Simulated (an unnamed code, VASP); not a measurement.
MgO in VASP and in the unnamed code

File INCAR:

```
ALGO     = Normal         # electronic algorithm
EDIFF    = 1E-6           # SCF threshold, eV
ENCUT    = 600            # plane-wave cutoff, eV
GGA      = PS             # functional
GGA_COMPAT= F            
ISIF     = 2              # what is computed and relaxed
ISMEAR   = 0              # smearing method
LASPH    = T              # aspherical terms in the spheres
LCHARG   = T              # write CHGCAR
LELF     = T              # ELF
LREAL    = F              # projectors in reciprocal space
LVHAR    = T            
LWAVE    = F              # write WAVECAR
NBANDS   = 26             # bands
NELM     = 120            # most SCF steps
PREC     = Accurate       # precision mode
SIGMA    = 0.05           # smearing width, eV
```

File KPOINTS:

```
k-points
0
Gamma
  9 9 4
```

File POSCAR:

```
MgO
1.0
    3.2960959901      0.0000000000      0.0000000000
   -1.6480479951      2.8545028607      0.0000000000
    0.0000000000      0.0000000000     10.5462303291
Mg O
4 4
Direct
    0.3343802820      0.6687605640      0.9695925587
    0.0000195067      0.0000390134      0.2209429155
    0.0055861999      0.0111723997      0.7209429155
    0.6667816484      0.3335632967      0.4695925587
    0.3247317918      0.6494635835      0.7799203897
   -0.0004007927     -0.0008015854      0.5295423161
   -0.0013142891     -0.0026285782      0.0295423161
    0.6667021840      0.3334043680      0.2799203897
```

Input for the unnamed code:

```yaml
crystal:
  lattice:
    - [3.2960959901, 0.0, 0.0]
    - [-1.6480479951, 2.8545028607, 0.0]
    - [0.0, 0.0, 10.5462303291]
  atoms:
    - { symbol: Mg, position: [0.334380282, 0.668760564, 0.9695925587] }
    - { symbol: Mg, position: [1.95067e-05, 3.90134e-05, 0.2209429155] }
    - { symbol: Mg, position: [0.0055861999, 0.0111723997, 0.7209429155] }
    - { symbol: Mg, position: [0.6667816484, 0.3335632967, 0.4695925587] }
    - { symbol: O, position: [0.3247317918, 0.6494635835, 0.7799203897] }
    - { symbol: O, position: [-0.0004007927, -0.0008015854, 0.5295423161] }
    - { symbol: O, position: [-0.0013142891, -0.0026285782, 0.0295423161] }
    - { symbol: O, position: [0.666702184, 0.333404368, 0.2799203897] }
basis:
  ecutwfc: 520.0
kpoints:
  mp_grid: { grid: [9, 9, 4] }
hamiltonian:
  xc: pbesol
  pseudopotentials: { kind: paw, paw: { folder: soft_1 } }
scf:
  occupations: { method: gaussian, width: 0.05 }
output:
  forces: true
  stress: true
  eigenvalues: true
```

Change from the starting cell: mode 20 frozen in at -0.049 Å, equal normal strain along x, y and z +0.0125.

Alike in both runs: task single point; functional PBEsol; k mesh 9 × 9 × 4; occupations gaussian, width 0.05 eV; no spin polarisation.

```csv
,VASP,unnamed code
version,VASP 6.6.1,unnamed code
potentials or method,"VASP PAW PBE potentials, release 64 (Mg, O)","scalar-relativistic, plane waves, PAW"
plane-wave cutoff (eV),600,520
valence electrons in the cell,32,64
```

```tsv
	VASP	unnamed code	unnamed code less VASP
gap on the k mesh at the Fermi level (eV)	3.25	3.26	+0.003
least direct gap on the mesh (eV)	3.25	3.26	+0.003
pressure (GPa)	-4.5	-4.0	+0.50
traceless stress, the component that is largest in VASP (GPa)	-0.80	-0.78	+0.020
rms of the force components (eV/Å)	0.222	0.218	-0.0034
```

VASP's potentials were made for PBE, not for PBEsol, and the unnamed code warns of the same on its side. Atom by atom the forces differ by 0.003 eV/Å (rms over components). VASP's potentials hold 32 valence electrons a cell and the unnamed code's 64, so a difference there can come from the potentials and not from the codes.

Time and hardware:

- unnamed code: 38 s of wall time on 2 threads of an Arm Neoverse N1, started by `dft run input.yaml --threads 2 --pin off --max-ram 4096MiB --backend cpu --events-out ev --progress --plain --runs-dir out`.

Each run was timed once on a host shared with other jobs, which can slow it. A run may also have computed things that aren't shown. The unnamed code was a development build. These times show the scale of the cost.
